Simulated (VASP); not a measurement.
# I (Fd-3m) in VASP: notebook

Runs on I. Level: PBE. Tasks: single point.

Everything below comes from runs of VASP 6.6.1. Logs are shortened: lines on timing, memory, paths and dates and some standing lists are left out, and cuts for length are marked.

## Step 1: The cell of the first run

The structure is cubic, space group Fd-3m (No. 227). The conventional cell has a = 7.958 Å, b = 7.958 Å, c = 7.958 Å, α = 90.00°, β = 90.00°, γ = 90.00°. Within 4.5 Å of I (site symmetry -43m) lie 4 I at 3.45 Å.

## Step 2: Single point, PBE

INCAR

```
ALGO = Normal
EDIFF = 1E-6
ENCUT = 500
GGA = PE
GGA_COMPAT = F
ISIF = 2
ISMEAR = -1
LASPH = T
LCHARG = T
LELF = T
LREAL = F
LVHAR = T
LWAVE = F
NBANDS = 14
NELM = 120
PREC = Accurate
SIGMA = 0.06122561905347299
```

KPOINTS

```
k-points
0
Gamma
  8 8 8
```

POSCAR

```
I
1.0
    0.0000000000      3.9789258252      3.9789258252
    3.9789258252      0.0000000000      3.9789258252
    3.9789258252      3.9789258252      0.0000000000
I
2
Direct
    0.0000000000      0.0000000000      0.0000000000
    0.2500000000      0.2500000000      0.2500000000
```

Potentials or basis: VASP PAW PBE potentials, release 64 (I).

The run is started by

```bash
$ cat potpaw_PBE.64/I/POTCAR > POTCAR
$ mpirun -np 1 vasp_std > vasp.out
```

OUTCAR:

```text
EDIFF = 1E-6
   ENCUT = 500
   GGA = PE
   ISIF = 2
   ISMEAR = -1
   LASPH = T
   LREAL = F
   NELM = 120
   PREC = Accurate

 ion  position               nearest neighbor table
   1  0.000  0.000  0.000-   2 3.45   2 3.45   2 3.45   2 3.45
   2  0.250  0.250  0.250-   1 3.45   1 3.45   1 3.45   1 3.45

  LATTYP: Found a face centered cubic cell.
 ALAT       =     7.9578516504

  Lattice vectors:

 A1 = (   0.0000000000,   3.9789258252,   3.9789258252)
 A2 = (   3.9789258252,   0.0000000000,   3.9789258252)
 A3 = (   3.9789258252,   3.9789258252,   0.0000000000)

Analysis of symmetry for initial positions (statically):
=====================================================================
 Subroutine PRICEL returns:
 Original cell was already a primitive cell.

 Routine SETGRP: Setting up the symmetry group for a
 face centered cubic supercell.

 Subroutine GETGRP returns: Found 48 space group operations
 (whereof 24 operations were pure point group operations)
 out of a pool of 48 trial point group operations.

The static configuration has the point symmetry T_d .
 The point group associated with its full space group is O_h .

Analysis of symmetry for dynamics (positions and initial velocities):
=====================================================================
 Subroutine PRICEL returns:
 Original cell was already a primitive cell.

 Routine SETGRP: Setting up the symmetry group for a
 face centered cubic supercell.

 Subroutine GETGRP returns: Found 48 space group operations
 (whereof 24 operations were pure point group operations)
 out of a pool of 48 trial point group operations.

The dynamic configuration has the point symmetry T_d .
 The point group associated with its full space group is O_h .

 Subroutine INISYM returns: Found 48 space group operations
 (whereof 24 operations are pure point group operations),
 and found     1 'primitive' translations

----------------------------------------------------------------------------------------

                                     Primitive cell

  volume of cell :     125.9875

  direct lattice vectors                    reciprocal lattice vectors
     0.000000000  3.978925825  3.978925825    -0.125662056  0.125662056  0.125662056
     3.978925825  0.000000000  3.978925825     0.125662056 -0.125662056  0.125662056
     3.978925825  3.978925825  0.000000000     0.125662056  0.125662056 -0.125662056

  length of vectors
     5.627050866  5.627050866  5.627050866     0.217653066  0.217653066  0.217653066

[... 85 lines left out ...]
   NFREE  =      0    steps in history (QN), initial steepest desc. (CG)
   ISIF   =      2    stress and relaxation
   ISYM   =      2    0-nonsym 1-usesym 2-fastsym
   POTIM  = 0.5000    time-step for ionic-motion
   TEBEG  =    0.0;   TEEND  =   0.0 temperature during run
   PSTRESS=    0.0 pullay stress
   NELECT =      14.0000    total number of electrons
   NUPDOWN=      -1.0000    fix difference up-down
   EMIN   =  10.00;   EMAX   =-10.00  energy-range for DOS
   EFERMI =   0.00;   METHOD = LEGACY
   ISMEAR =    -1;   SIGMA  =   0.06  broadening in eV -4-tet -1-fermi 0-gaus
   EFERMI_NEDOS =   21; number of points for ismear=-14 and -15
   IALGO  =     38    algorithm
   IMIX   =      4    mixing-type and parameters
     AMIX     =   0.40;   BMIX     =  1.00
     AMIX_MAG =   1.60;   BMIX_MAG =  1.00
  volume/ion in A,a.u.               =      62.99       425.10
  Fermi-wavevector in a.u.,A,eV,Ry     =   0.787061  1.487329  8.428331  0.619465
  Thomas-Fermi vector in A             =   1.891725
   LORBIT       =      0    0 simple, 1 ext, 2 COOP (PROOUT), +10 PAW based schemes
   GGA     = PE    functional components
   LHFCALC =     F    Hartree Fock is set to
   AEXX    =    0.0000 exact exchange contribution
   IVDW    =     0    specifies the selected vdW correction
   LEPSILON=     F    determine dielectric tensor
   LRPA    =     F    only Hartree local field effects (RPA)
 non-spin polarized calculation
  energy-cutoff  :      500.00
  volume of cell :      125.99
 maximum number of plane-waves:      3250
 NGX is ok and might be reduce to    42

 number of electron      14.0000002 magnetization

 Free energy of the ion-electron system (eV)
  ---------------------------------------------------
  ext. energy  EPLUGINS =         0.00000000
  ---------------------------------------------------
  free energy    TOTEN  =        -1.96637009 eV

  energy without entropy =       -1.89883412  energy(sigma->0) =       -1.93260211

 E-fermi :  -0.0328     XC(G=0):  -6.2657

 val. band max:       -0.0457752509   @ k =   0.3750   0.2500   0.0000
 cond. band min:      -0.0180700854   @ k =  -0.3750   0.1250   0.0000
 fundamental gap:      0.0277051655
 Fermi energy:        -0.0327975449

 k-point     1 :       0.0000    0.0000    0.0000
  band No.  band energies     occupation
      1     -12.7069      2.00000
      2     -11.0510      2.00000
      3      -2.4111      2.00000
      4      -2.4111      2.00000
      5      -2.4111      2.00000
      6      -0.7908      1.99999
      7      -0.7908      1.99999
      8      -0.7908      1.99999
      9       4.4749      0.00000
     10       7.0076      0.00000
     11       7.0076      0.00000
     12       8.2646      0.00000
     13       8.2646      0.00000
     14       8.2646      0.00000
[... 377 lines left out ...]
      1     -12.2343      2.00000
      2     -11.6624      2.00000
      3      -3.1199      2.00000
      4      -2.8634      2.00000
      5      -2.0933      2.00000
      6      -0.8304      2.00000
      7      -0.0974      1.48377
      8       0.1326      0.12577
      9       5.8198      0.00000
     10       6.1622      0.00000
     11       7.1500      0.00000
     12       7.6282      0.00000
     13       8.6098      0.00000
     14       9.3754      0.00000

 [... further k-points ...]
[... 5 lines left out ...]
  --------------------------------------------------------------------------------------
  -------------------------------------------------------------------------------------
  Total       -0.3139492     -0.3139492     -0.3139492      0.0000000      0.0000000      0.0000000
  in kB       -3.9924770     -3.9924770     -3.9924770      0.0000000      0.0000000      0.0000000
  external PRESSURE =      -3.9924770 kB  Pullay stress =       0.0000000 kB

 VOLUME and BASIS-vectors are now :
 -----------------------------------------------------------------------------
  energy-cutoff  :      500.00
  volume of cell :      125.99
      direct lattice vectors                 reciprocal lattice vectors
     0.000000000  3.978925825  3.978925825    -0.125662056  0.125662056  0.125662056
     3.978925825  0.000000000  3.978925825     0.125662056 -0.125662056  0.125662056
     3.978925825  3.978925825  0.000000000     0.125662056  0.125662056 -0.125662056

 POSITION                                       TOTAL-FORCE (eV/Angst)
 -----------------------------------------------------------------------------------
      0.00000      0.00000      0.00000        -0.000000     -0.000000     -0.000000
      1.98946      1.98946      1.98946         0.000000      0.000000      0.000000
 -----------------------------------------------------------------------------------
    total drift:                               -0.000000     -0.000000     -0.000000

  FREE ENERGIE OF THE ION-ELECTRON SYSTEM (eV)
  ---------------------------------------------------
  free  energy   TOTEN  =        -1.9663700943 eV

  energy  without entropy=       -1.8988341181  energy(sigma->0) =       -1.93260211
```

stdout:

```text
POSCAR found type information on POSCAR I
 POSCAR found :  1 types and       2 ions
 scaLAPACK will be used
 LDA part: xc-table for (Slater+PW92), standard interpolation
 POSCAR, INCAR and KPOINTS ok, starting setup
 FFT: planning ... GRIDC
 FFT: planning ... GRID_SOFT
 FFT: planning ... GRID
 WAVECAR not read
 entering main loop
```

Run time: 41 s. Hardware: 1 thread of Intel Xeon 8481C, shared host; peak memory 0.26 GiB.

What came out:

```
Free energy            : -1.9664 eV
Pressure               : -0.4 GPa
Band gap on the k mesh : zero (bands 7 and 8 overlap by 1.07 eV)
```

Caveat: spin-orbit coupling is left out, which moves the levels of the heavy elements.

## Step 3: Single point, PBE

This run uses another cell than the first one, of 61.78 Å³/atom.

INCAR

```
PREC     = Accurate       # precision mode
ENCUT    = 500            # plane-wave cutoff, eV
EDIFF    = 1E-6           # SCF threshold, eV
ISMEAR   = -1             # smearing method
SIGMA    = 0.06122561905347299 # smearing width, eV
LREAL    = False          # projectors in reciprocal space
LASPH    = True           # aspherical terms in the spheres
NELM     = 120            # most SCF steps
ALGO     = Normal         # electronic algorithm
ISIF     = 2              # what is computed and relaxed
LWAVE    = False          # write WAVECAR
LCHARG   = True           # write CHGCAR
GGA      = PE             # functional
LELF     = True           # ELF
LVHAR    = True         
NBANDS   = 14             # bands
GGA_COMPAT= False
```

KPOINTS

```
Automatic mesh
0
Gamma
  8 8 8
```

POSCAR

```
I
1.0
    0.0000000000      3.9532546213      3.9532546213
    3.9532546213      0.0000000000      3.9532546213
    3.9532546213      3.9532546213      0.0000000000
I
2
Direct
    0.0000000000      0.0000000000      0.0000000000
    0.2500000000      0.2500000000      0.2500000000
```

Potentials or basis: VASP PAW PBE potentials, release 64 (I).

The run is started by

```bash
$ cat potpaw_PBE.64/I/POTCAR > POTCAR
$ mpirun -np 1 vasp_std > vasp.out
```

OUTCAR:

```text
PREC = Accurate
   ENCUT = 500
   EDIFF = 1E-6
   ISMEAR = -1
   LREAL = False
   LASPH = True
   NELM = 120
   ISIF = 2
   GGA = PE

 ion  position               nearest neighbor table
   1  0.000  0.000  0.000-   2 3.42   2 3.42   2 3.42   2 3.42
   2  0.250  0.250  0.250-   1 3.42   1 3.42   1 3.42   1 3.42

  LATTYP: Found a face centered cubic cell.
 ALAT       =     7.9065092426

  Lattice vectors:

 A1 = (   0.0000000000,   3.9532546213,   3.9532546213)
 A2 = (   3.9532546213,   0.0000000000,   3.9532546213)
 A3 = (   3.9532546213,   3.9532546213,   0.0000000000)

Analysis of symmetry for initial positions (statically):
=====================================================================
 Subroutine PRICEL returns:
 Original cell was already a primitive cell.

 Routine SETGRP: Setting up the symmetry group for a
 face centered cubic supercell.

 Subroutine GETGRP returns: Found 48 space group operations
 (whereof 24 operations were pure point group operations)
 out of a pool of 48 trial point group operations.

The static configuration has the point symmetry T_d .
 The point group associated with its full space group is O_h .
[... 176 lines left out ...]
      6      -0.6657      1.99999
      7      -0.6657      1.99999
      8      -0.6657      1.99999
      9       4.6046      0.00000
     10       7.1215      0.00000
     11       7.1215      0.00000
     12       8.4040      0.00000
     13       8.4040      0.00000
     14       8.4040      0.00000
[... 377 lines left out ...]
      1     -12.1430      2.00000
      2     -11.5448      2.00000
      3      -3.0567      2.00000
      4      -2.7914      2.00000
      5      -1.9929      2.00000
      6      -0.6927      2.00000
      7       0.0550      1.50946
      8       0.2946      0.11579
      9       5.9331      0.00000
     10       6.2848      0.00000
     11       7.2756      0.00000
     12       7.7881      0.00000
     13       8.7601      0.00000
     14       9.5374      0.00000

 [... further k-points ...]

------------------------ aborting loop because EDIFF is reached ----------------------------------------

  FORCE on cell =-STRESS in cart. coord.  units (eV):
  Direction    XX          YY          ZZ          XY          YZ          ZX
  --------------------------------------------------------------------------------------
  -------------------------------------------------------------------------------------
  Total       -0.1702146     -0.1702146     -0.1702146      0.0000000      0.0000000      0.0000000
  in kB       -2.2070543     -2.2070543     -2.2070543      0.0000000      0.0000000      0.0000000
  external PRESSURE =      -2.2070543 kB  Pullay stress =       0.0000000 kB

 VOLUME and BASIS-vectors are now :
 -----------------------------------------------------------------------------
  energy-cutoff  :      500.00
  volume of cell :      123.56
      direct lattice vectors                 reciprocal lattice vectors
     0.000000000  3.953254621  3.953254621    -0.126478066  0.126478066  0.126478066
     3.953254621  0.000000000  3.953254621     0.126478066 -0.126478066  0.126478066
     3.953254621  3.953254621  0.000000000     0.126478066  0.126478066 -0.126478066

 POSITION                                       TOTAL-FORCE (eV/Angst)
 -----------------------------------------------------------------------------------
      0.00000      0.00000      0.00000        -0.000000     -0.000000      0.000000
      1.97663      1.97663      1.97663         0.000000      0.000000     -0.000000
 -----------------------------------------------------------------------------------
    total drift:                               -0.000000     -0.000000     -0.000000

  FREE ENERGIE OF THE ION-ELECTRON SYSTEM (eV)
  ---------------------------------------------------
  free  energy   TOTEN  =        -1.9710613929 eV

  energy  without entropy=       -1.9058583941  energy(sigma->0) =       -1.93845989
```

OSZICAR:

```text
N       E                     dE             d eps       ncg     rms          rms(c)
DAV:   1     0.663281278674E+02    0.66328E+02   -0.44172E+03   812   0.712E+02
DAV:   2     0.314557605669E+01   -0.63183E+02   -0.60296E+02  1228   0.120E+02
DAV:   3    -0.186873505841E+01   -0.50143E+01   -0.49238E+01  1052   0.359E+01
DAV:   4    -0.196655120203E+01   -0.97816E-01   -0.97789E-01  1022   0.658E+00
DAV:   5    -0.196907165720E+01   -0.25205E-02   -0.25204E-02  1094   0.113E+00    0.463E+00
DAV:   6    -0.197004306062E+01   -0.97140E-03   -0.23968E-03  1122   0.302E-01    0.288E+00
DAV:   7    -0.197106400688E+01   -0.10209E-02   -0.22452E-03  1046   0.293E-01    0.121E-01
DAV:   8    -0.197105126155E+01    0.12745E-04   -0.56179E-05   950   0.421E-02    0.656E-02
DAV:   9    -0.197106164481E+01   -0.10383E-04   -0.24328E-05   986   0.278E-02    0.877E-03
DAV:  10    -0.197106139295E+01    0.25186E-06   -0.65423E-07   844   0.512E-03
   1 F= -.19710614E+01 E0= -.19384599E+01  d E =-.652030E-01
```

stdout:

```text
POSCAR found type information on POSCAR I
 POSCAR found :  1 types and       2 ions
 scaLAPACK will be used
 LDA part: xc-table for (Slater+PW92), standard interpolation
 POSCAR, INCAR and KPOINTS ok, starting setup
 FFT: planning ... GRIDC
 FFT: planning ... GRID_SOFT
 FFT: planning ... GRID
 WAVECAR not read
 entering main loop
```

It used 37 s of CPU time on 1 thread of Intel(R) Xeon(R) Processor (Emerald Rapids) (shared host).

What came out:

- Free energy: -1.9711 eV
- Pressure: -0.2 GPa
- Band gap on the k mesh: zero (bands 7 and 8 overlap by 1.12 eV)

Caveat: spin-orbit coupling is left out, which moves the levels of the heavy elements.

## Step 4: Single point, PBE

This run uses another cell than the first one, of 61.78 Å³/atom.

INCAR

```
SYSTEM = I
ALGO = Normal
EDIFF = 1E-6
ENCUT = 500
GGA = PE
GGA_COMPAT = .False.
ISIF = 2
ISMEAR = -1
LASPH = .True.
LCHARG = .False.
LREAL = .False.
LWAVE = .False.
NBANDS = 14
NELM = 120
PREC = Accurate
SIGMA = 0.06122561905347299
```

KPOINTS

```
k-points
0
Gamma
  8 8 8
  0 0 0
```

POSCAR is that of step 3.

The run is started by

```bash
$ cat potpaw_PBE.64/I/POTCAR > POTCAR
$ mpirun -np 1 vasp_std > vasp.out
```

It took 49 s on 1 thread of Intel Xeon 8481C, shared host; peak memory 0.25 GiB.

The run converged. Its results:

```yaml
Free_energy: -1.9711 eV
Pressure: -0.2 GPa
Band_gap_on_the_k_mesh: zero (bands 7 and 8 overlap by 1.12 eV)
```

Levels at points of the mesh, in eV from the Fermi level:
| k point | band 4 | band 5 | band 6 | band 7 | band 8 | band 9 | band 10 | band 11 |
| --- | --- | --- | --- | --- | --- | --- | --- | --- |
| (0.00, 0.00, 0.00) | -2.45 | -2.45 | -0.79 | -0.79 | -0.79 | 4.48 | 7.00 | 7.00 |
| (0.50, 0.00, 0.00) | -2.77 | -2.77 | -0.29 | -0.29 | -0.13 | 6.28 | 6.42 | 7.01 |
| (0.50, 0.50, 0.00) | -3.11 | -1.61 | -1.61 | 0.33 | 0.33 | 5.79 | 5.79 | 8.22 |

Caveat: spin-orbit coupling is left out, which moves the levels of the heavy elements.

## Step 5: Single point, PBE

This run uses another cell than the first one, of 64.21 Å³/atom.

INCAR

```
SYSTEM = I
  PREC = Accurate
  ENCUT = 500
  EDIFF = 1E-6
  ISMEAR = -1
  SIGMA = 0.06122561905347299
  LREAL = .FALSE.
  LASPH = .TRUE.
  NELM = 120
  ALGO = Normal
  ISIF = 2
  LWAVE = .FALSE.
  LCHARG = .FALSE.
  GGA = PE
  NBANDS = 14
  GGA_COMPAT = .FALSE.
```

KPOINTS

```
Automatic mesh
0
G
  8 8 8
  0 0 0
```

POSCAR

```
I
1.0
    0.0000000000      4.0042699851      4.0042699851
    4.0042699851      0.0000000000      4.0042699851
    4.0042699851      4.0042699851      0.0000000000
I
2
Direct
    0.0000000000      0.0000000000      0.0000000000
    0.2500000000      0.2500000000      0.2500000000
```

The run is started by

```bash
$ cat potpaw_PBE.64/I/POTCAR > POTCAR
$ mpirun -np 1 vasp_std > vasp.out
```

Wall time 56 s (1 thread of Intel Xeon 8481C, shared host); peak memory 0.25 GiB.

Results (log left out):

```yaml
Free_energy: -1.9591 eV
Pressure: -0.6 GPa
Band_gap_on_the_k_mesh: zero (bands 7 and 8 overlap by 1.03 eV)
```

Levels at points of the mesh, in eV from the Fermi level:
| k point | band 5 | band 6 | band 7 | band 8 | band 9 | band 10 |
| --- | --- | --- | --- | --- | --- | --- |
| (0.00, 0.00, 0.00) | -2.31 | -0.73 | -0.73 | -0.73 | 4.53 | 7.08 |
| (0.50, 0.00, 0.00) | -2.61 | -0.27 | -0.27 | -0.15 | 6.33 | 6.45 |
| (0.50, 0.50, 0.00) | -1.52 | -1.52 | 0.30 | 0.30 | 5.86 | 5.86 |

Caveat: spin-orbit coupling is left out, which moves the levels of the heavy elements.

## Step 6: Summary

```tsv
cell	gap on the mesh (eV)	pressure (GPa)
a = 5.627 Å, angles 60.0°, 2 atoms	none	-0.4
a = 5.591 Å, angles 60.0°, 2 atoms	none	-0.2
a = 5.663 Å, angles 60.0°, 2 atoms	none	-0.6
```

Alike in all rows: task single point; level PBE; potentials or basis VASP PAW PBE potentials, release 64 (I); no spin polarisation; k mesh 8 × 8 × 8; cutoff (eV) 500; smearing fermi-dirac 0.0612256 eV.

Caveats: spin-orbit coupling is left out, which moves the levels of the heavy elements.

Absolute energies hang on the potentials; compare differences alone.

The gap in the log of VASP goes by the Fermi energy; the results here count the filled bands.